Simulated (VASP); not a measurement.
Here is a VASP 6.6.1 calculation.

POSCAR

```
Co
1.0
    2.1582219417      0.0000000000      0.0000000000
    0.0000000000      2.1582219417      0.0000000000
    0.0000000000      0.0000000000      2.1582219417
Co
1
Direct
    0.0000000000      0.0000000000      0.0000000000
```

File INCAR.step1:

```
PREC = Accurate
ENCUT = 520
ISMEAR = -1
SIGMA = 0.1
LREAL = F
LASPH = T
NELM = 60
NBANDS = 10
GGA = PE
ALGO = Normal
EDIFF = 1E-4
LWAVE = T
LCHARG = F
```

INCAR.step2

```
PREC = Accurate
ENCUT = 520
EDIFF = 1E-7
ISMEAR = -1
SIGMA = 0.1
LREAL = F
LASPH = T
NELM = 60
ALGO = Normal
ISIF = 2
LWAVE = F
LCHARG = F
METAGGA = R2SCAN
LMIXTAU = T
NBANDS = 10
ISTART = 1
```

The input KPOINTS:

```
Automatic mesh
0
Gamma
  16 16 16
```

Potentials or basis: VASP PAW PBE potentials, release 64 (Co).

Command:

```console
$ cat potpaw_PBE.64/Co/POTCAR > POTCAR
$ cp INCAR.step1 INCAR
$ mpirun -np 1 vasp_std > vasp.out
$ cp INCAR.step2 INCAR
$ mpirun -np 1 vasp_std > vasp.out
```

(1) What does it give for the pressure?

Results:

(1) 35.8 GPa.

Caveat: the PAW data sets were made with another functional, which shifts forces and pressure a little; the run has no spin polarisation.

Run time: the r2SCAN single point behind this took 56 s (wall time) on one MPI rank of AMD EPYC 7R13 (Zen 3). The host was shared, so the time is rough.
